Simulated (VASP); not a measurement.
Here is a VASP 6.6.1 calculation.

The input INCAR:

```
SYSTEM = ZrSi2
PREC     = Accurate       ! precision mode
ENCUT    = 520            ! plane-wave cutoff, eV
EDIFF    = 1E-6           ! SCF threshold, eV
ISMEAR   = 0              ! smearing method
SIGMA    = 0.05           ! smearing width, eV
LREAL    = .FALSE.        ! projectors in reciprocal space
LASPH    = .TRUE.         ! aspherical terms in the spheres
NELM     = 100            ! most SCF steps
ALGO     = Normal         ! electronic algorithm
ISIF     = 2              ! what is computed and relaxed
LWAVE    = .FALSE.        ! write WAVECAR
LCHARG   = .TRUE.         ! write CHGCAR
GGA      = PE             ! functional
IVDW     = 12             ! dispersion correction
LELF     = .TRUE.         ! ELF
LVHAR    = .TRUE.       
NBANDS   = 29             ! bands
```

File KPOINTS:

```
regular mesh
0
G
  6 6 6
  0 0 0
```

Contents of POSCAR:

```
ZrSi2
1.0
    1.8190667876     -7.1478304129      0.0000000000
    1.8190667876      7.1478304129      0.0000000000
    0.0000000000      0.0000000000      3.6033287172
Zr Si
2 4
Direct
    0.6041853931      0.3958146069      0.2500000000
    0.3958146069      0.6041853931      0.7500000000
    0.9453770758      0.0546229242      0.2500000000
    0.0546229242      0.9453770758      0.7500000000
    0.2499663803      0.7500336197      0.2500000000
    0.7500336197      0.2499663803      0.7500000000
```

Potentials or basis: VASP PAW PBE potentials, release 64 (Zr_sv, Si).

Command:

```sh
$ cat potpaw_PBE.64/Zr_sv/POTCAR potpaw_PBE.64/Si/POTCAR > POTCAR
$ mpirun -np 1 vasp_std > vasp.out
```

Task: Estimate the dispersion energy per atom.

Result: -0.518 eV.

Task: Estimate the largest force.

Result: 0.055 eV/Å.

Task: Predict the band gap on the k mesh.

Result: Zero (bands 20 and 21 overlap by 1.04 eV).

Forces on the atoms (eV/Å):
```
Zr   0.000  0.024  0.000
Zr   0.000 -0.024  0.000
Si   0.000  0.055  0.000
Si   0.000 -0.055  0.000
Si   0.000  0.006  0.000
Si   0.000 -0.006  0.000
```

Caveat: three body term missing.

Time and hardware: the PBE+D3(BJ) single point behind this (6 atoms in its input) took 2.1 min on one MPI rank of AMD EPYC 9R45 (Zen 5). The host was shared with other jobs.
